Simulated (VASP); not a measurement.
# P (R-3m) in VASP: relaxation of cell and atoms with r2SCAN

Aim: the relaxation of cell and atoms of P with r2SCAN.

Everything below comes from runs of VASP 6.6.1. Logs are shortened: lines on timing, memory, paths and dates and some standing lists are left out, and cuts for length are marked.

## (1) The cell of the first run

The structure is trigonal, space group R-3m (No. 166). The conventional cell has a = 3.451 Å, b = 3.451 Å, c = 9.389 Å, α = 90.00°, β = 90.00°, γ = 120.00°. P (site symmetry 3m) has 6 P at 2.29 to 2.82 Å within 3.0 Å.

## (2) Relaxation of cell and atoms, r2SCAN

Input file POSCAR:

```
P
1.0
    1.7257251800      0.9963479000      3.1296800100
   -1.7257251800      0.9963479000      3.1296800100
    0.0000000000     -1.9926957900      3.1296800100
P
2
Direct
    0.2270802500      0.2270802500      0.2270802500
    0.7729197500      0.7729197500      0.7729197500
```

Input file INCAR.step1:

```
SYSTEM = P
ALGO = Normal ; EDIFF = 1E-4
ENCUT = 600 ; GGA = PE
ISMEAR = 0 ; LASPH = .True.
LCHARG = .False. ; LREAL = .False.
LWAVE = .True. ; NELM = 80
PREC = Accurate ; SIGMA = 0.05
```

Input file INCAR.step2:

```
SYSTEM = P
ALGO = Normal ; EDIFF = 1E-7
EDIFFG = -0.03 ; ENCUT = 600
IBRION = 2 ; ISIF = 3
ISMEAR = 0 ; ISTART = 1
LASPH = .True. ; LCHARG = .False.
LMIXTAU = .True. ; LREAL = .False.
LWAVE = .False. ; METAGGA = R2SCAN
NELM = 80 ; NSW = 80
PREC = Accurate ; SIGMA = 0.05
```

Input file KPOINTS:

```
k-points
0
Gamma
  16 16 16
  0 0 0
```

Potentials or basis: VASP PAW PBE potentials, release 64 (P).

Launch:

```bash
> cat potpaw_PBE.64/P/POTCAR > POTCAR
> cp INCAR.step1 INCAR
> mpirun -np 1 vasp_std > vasp.out
> cp INCAR.step2 INCAR
> mpirun -np 1 vasp_std > vasp.out
```

OUTCAR:

```text
SYSTEM = P
   EDIFF = 1E-7
   EDIFFG = -0.03
   ENCUT = 600
   IBRION = 2
   ISIF = 3
   ISMEAR = 0
   ISTART = 1
   LASPH = .True.
   LREAL = .False.
   METAGGA = R2SCAN
   NELM = 80
   NSW = 80
   PREC = Accurate

 ion  position               nearest neighbor table
   1  0.227  0.227  0.227-   2 2.29   2 2.29   2 2.29   2 2.82   2 2.82   2 2.82
   2  0.773  0.773  0.773-   1 2.29   1 2.29   1 2.29   1 2.82   1 2.82   1 2.82

  LATTYP: Found a trigonal (rhomboedric) cell.
 ALAT       =     3.7102201417
 COS(alpha) =     0.5673129373

  Lattice vectors:

 A1 = (   1.7257251800,   0.9963479000,   3.1296800100)
 A2 = (  -1.7257251800,   0.9963479000,   3.1296800100)
 A3 = (   0.0000000000,  -1.9926957900,   3.1296800100)

Analysis of symmetry for initial positions (statically):
=====================================================================
 Subroutine PRICEL returns:
 Original cell was already a primitive cell.

 Routine SETGRP: Setting up the symmetry group for a
 trigonal (rhombohedral) supercell.

 Subroutine GETGRP returns: Found 12 space group operations
 (whereof 12 operations were pure point group operations)
 out of a pool of 12 trial point group operations.

The static configuration has the point symmetry D_3d.

Analysis of symmetry for dynamics (positions and initial velocities):
=====================================================================
 Subroutine PRICEL returns:
 Original cell was already a primitive cell.

 Routine SETGRP: Setting up the symmetry group for a
 trigonal (rhombohedral) supercell.

 Subroutine GETGRP returns: Found 12 space group operations
 (whereof 12 operations were pure point group operations)
 out of a pool of 12 trial point group operations.

The dynamic configuration has the point symmetry D_3d.

 Subroutine INISYM returns: Found 12 space group operations
 (whereof 12 operations are pure point group operations),
 and found     1 'primitive' translations

----------------------------------------------------------------------------------------

                                     Primitive cell

  volume of cell :      32.2875

  direct lattice vectors                    reciprocal lattice vectors
     1.725725180  0.996347900  3.129680010     0.289733270  0.167277582  0.106507161
    -1.725725180  0.996347900  3.129680010    -0.289733270  0.167277582  0.106507161
     0.000000000 -1.992695790  3.129680010     0.000000000 -0.334555163  0.106507162

  length of vectors
     3.710220142  3.710220142  3.710220139     0.351099605  0.351099605  0.351099605

  position of ions in fractional coordinates (direct lattice)
     0.227080250  0.227080250  0.227080250
     0.772919750  0.772919750  0.772919750

  ion indices of the primitive-cell ions
   primitive index   ion index
                 1           1
                 2           2

----------------------------------------------------------------------------------------

 KPOINTS: k-points

Automatic generation of k-mesh.
 Grid dimensions read from file:
 generate k-points for:   16   16   16

 Generating k-lattice:

  Cartesian coordinates                     Fractional coordinates (reciprocal lattice)
     0.018108329  0.010454849  0.006656698     0.062500000  0.000000000  0.000000000
    -0.018108329  0.010454849  0.006656698     0.000000000  0.062500000  0.000000000
     0.000000000 -0.020909698  0.006656698     0.000000000  0.000000000  0.062500000

  Length of vectors
     0.021943725  0.021943725  0.021943725

  Shift w.r.t. Gamma in fractional coordinates (k-lattice)
     0.000000000  0.000000000  0.000000000

 Subroutine IBZKPT returns following result:
 ===========================================

 Found    417 irreducible k-points:

 Following reciprocal coordinates:
            Coordinates               Weight
  0.000000  0.000000  0.000000      1.000000
  0.062500  0.000000  0.000000      6.000000
  0.125000  0.000000  0.000000      6.000000
  0.187500  0.000000  0.000000      6.000000
  0.250000  0.000000  0.000000      6.000000
  0.312500  0.000000  0.000000      6.000000
[... 16 lines left out ...]
 -0.125000  0.062500  0.000000     12.000000
 -0.062500  0.062500  0.000000      6.000000
 [... further k-points ...]
   k-points           NKPTS =    417   k-points in BZ     NKDIM =    417   number of bands    NBANDS=      9
   number of dos      NEDOS =    301   number of ions     NIONS =      2
   total plane-waves  NPLWV =  27000
   dimension x,y,z NGX =    30 NGY =   30 NGZ =   30
   dimension x,y,z NGXF=    60 NGYF=   60 NGZF=   60
   ions per type =               2
   NGX,Y,Z   is equivalent  to a cutoff of  13.44, 13.44, 13.44 a.u.
   NGXF,Y,Z  is equivalent  to a cutoff of  26.88, 26.88, 26.88 a.u.
 SYSTEM =  P
   PREC   = accura    normal or accurate (medium, high low for compatibility)
   ISTART =      1    job   : 0-new  1-cont  2-samecut
   ICHARG =      0    charge: 1-file 2-atom 10-const
   ISPIN  =      1    spin polarized calculation?
   LNONCOLLINEAR =      F non collinear calculations
   LSORBIT =      F    spin-orbit coupling
   LASPH  =      T    aspherical Exc in radial PAW
   ENCUT  =  600.0 eV  44.10 Ry    6.64 a.u.   7.41  7.41  7.41*2*pi/ulx,y,z
   NELM   =     80;   NELMIN=  2; NELMDL=  0     # of ELM steps
   EDIFF  = 0.1E-06   stopping-criterion for ELM
   LREAL  =      F    real-space projection
   EDIFFG = -.3E-01   stopping-criterion for IOM
   NSW    =     80    number of steps for IOM
   IBRION =      2    ionic relax: 0-MD 1-quasi-New 2-CG
   NFREE  =      1    steps in history (QN), initial steepest desc. (CG)
   ISIF   =      3    stress and relaxation
   ISYM   =      2    0-nonsym 1-usesym 2-fastsym
   POTIM  = 0.5000    time-step for ionic-motion
   TEBEG  =    0.0;   TEEND  =   0.0 temperature during run
   PSTRESS=    0.0 pullay stress
   NELECT =      10.0000    total number of electrons
   NUPDOWN=      -1.0000    fix difference up-down
   EMIN   =  10.00;   EMAX   =-10.00  energy-range for DOS
   EFERMI =   0.00;   METHOD = LEGACY
   ISMEAR =     0;   SIGMA  =   0.05  broadening in eV -4-tet -1-fermi 0-gaus
   EFERMI_NEDOS =   21; number of points for ismear=-14 and -15
   IALGO  =     38    algorithm
   IMIX   =      4    mixing-type and parameters
     AMIX     =   0.40;   BMIX     =  1.00
     AMIX_MAG =   1.60;   BMIX_MAG =  1.00
  volume/ion in A,a.u.               =      16.14       108.94
  Fermi-wavevector in a.u.,A,eV,Ry     =   1.107636  2.093128 16.692396  1.226857
  Thomas-Fermi vector in A             =   2.244152
   LORBIT       =      0    0 simple, 1 ext, 2 COOP (PROOUT), +10 PAW based schemes
   METAGGA = R2SCAN    functional components
   LHFCALC =     F    Hartree Fock is set to
   AEXX    =    0.0000 exact exchange contribution
   IVDW    =     0    specifies the selected vdW correction
   LEPSILON=     F    determine dielectric tensor
   LRPA    =     F    only Hartree local field effects (RPA)
 conjugate gradient relaxation of ions
 non-spin polarized calculation
 Gauss-broadening in eV      SIGMA  =   0.05
  energy-cutoff  :      600.00
  volume of cell :       32.29
 maximum number of plane-waves:      1096
 NGX is ok and might be reduce to    30

--------------------------------------- Ionic step        1  -------------------------------------------

 number of electron      10.0000000 magnetization

 Free energy of the ion-electron system (eV)
  ---------------------------------------------------
  ext. energy  EPLUGINS =         0.00000000
  ---------------------------------------------------
  free energy    TOTEN  =       -17.77562855 eV

  energy without entropy =      -17.77533689  energy(sigma->0) =      -17.77548272

------------------------ aborting loop because EDIFF is reached ----------------------------------------

  FORCE on cell =-STRESS in cart. coord.  units (eV):
  Direction    XX          YY          ZZ          XY          YZ          ZX
  --------------------------------------------------------------------------------------
  -------------------------------------------------------------------------------------
  Total        0.0678526      0.0678526     -0.0826221     -0.0000000     -0.0000000      0.0000000
  in kB        3.3670031      3.3670031     -4.0998966     -0.0000000     -0.0000000      0.0000000
  external PRESSURE =       0.8780366 kB  Pullay stress =       0.0000000 kB
[... 57 lines left out ...]
  energy  without entropy=      -17.7755785831  energy(sigma->0) =      -17.77574042

--------------------------------------- Ionic step        3  -------------------------------------------

 number of electron      10.0000000 magnetization

 Free energy of the ion-electron system (eV)
  ---------------------------------------------------
  ext. energy  EPLUGINS =         0.00000000
  ---------------------------------------------------
  free energy    TOTEN  =       -17.77595467 eV

  energy without entropy =      -17.77562770  energy(sigma->0) =      -17.77579118

 E-fermi :   9.1010     XC(G=0): -11.2812

 val. band max:        9.0976226539   @ k =  -0.4375   0.0625   0.0000
 cond. band min:       9.1025893598   @ k =   0.3750   0.1875   0.1875
 fundamental gap:      0.0049667059
 Fermi energy:         9.1009909917

 k-point     1 :       0.0000    0.0000    0.0000
  band No.  band energies     occupation
      1      -8.4018      2.00000
      2       5.3593      2.00000
      3       5.6282      2.00000
      4       5.7594      2.00000
      5       5.7594      2.00000
      6      10.4444      0.00000
      7      11.7627      0.00000
      8      11.7627      0.00000
      9      15.1163      0.00000
[... 265 lines left out ...]
 k-point    24 :      -0.0625    0.0625    0.0000
  band No.  band energies     occupation
      1      -8.2202      2.00000
      2       3.8182      2.00000
      3       5.3770      2.00000
      4       5.7988      2.00000
      5       6.5436      2.00000
      6      10.9656      0.00000
      7      11.4783      0.00000
      8      11.9568      0.00000
      9      14.0625      0.00000

 [... further k-points ...]

------------------------ aborting loop because EDIFF is reached ----------------------------------------

  FORCE on cell =-STRESS in cart. coord.  units (eV):
  Direction    XX          YY          ZZ          XY          YZ          ZX
  --------------------------------------------------------------------------------------
  -------------------------------------------------------------------------------------
  Total       -0.0308307     -0.0308307     -0.0508118      0.0000000     -0.0000000      0.0000000
  in kB       -1.5265800     -1.5265800     -2.5159433      0.0000000     -0.0000000      0.0000000
  external PRESSURE =      -1.8563678 kB  Pullay stress =       0.0000000 kB
[... 17 lines left out ...]
  FREE ENERGIE OF THE ION-ELECTRON SYSTEM (eV)
  ---------------------------------------------------
  free  energy   TOTEN  =       -17.7759546666 eV

  energy  without entropy=      -17.7756276969  energy(sigma->0) =      -17.77579118

 reached required accuracy - stopping structural energy minimisation
```

Wall time 38 min (1 thread of Oxide Virtual Turin-like, shared host); peak memory 0.23 GiB.

What came out:

| Item | Value |
| --- | --- |
| Free energy | -17.7760 eV |
| Relaxed volume | 16.18 Å³/atom |
| Relaxed cell | a = 3.704 Å, b = 3.704 Å, c = 3.704 Å, α = 55.70°, β = 55.70°, γ = 55.70° |
| Space group after relaxing (to 0.1 Å) | R-3m (No. 166) |
| Energy gained by relaxing | 0.2 meV/atom |
| Ionic steps | 3 |
| Pressure after relaxing | -0.2 GPa |
| Largest force after relaxing | 0.009 eV/Å |
| Band gap on the k mesh | zero (bands 5 and 6 overlap by 0.96 eV) |

Forces on the atoms (eV/Å):
```
P    0.000  0.000  0.009
P    0.000  0.000 -0.009
```

The path:
```csv
step,energy change (eV),largest force (eV/Å),pressure (GPa),volume (Å³)
1,0.0000,0.0088,0.09,32.29
2,-0.0003,0.0018,-0.07,32.33
3,-0.0003,0.0088,-0.19,32.36
```

Final structure:
```
P
1.0
     1.73053    0.99912    3.11907
    -1.73053    0.99912    3.11907
     0.00000   -1.99825    3.11907
P
2
Direct
  0.22700 0.22700 0.22700
  0.77300 0.77300 0.77300
```

Caveat: the PAW data sets were made with another functional, which shifts forces and pressure a little.
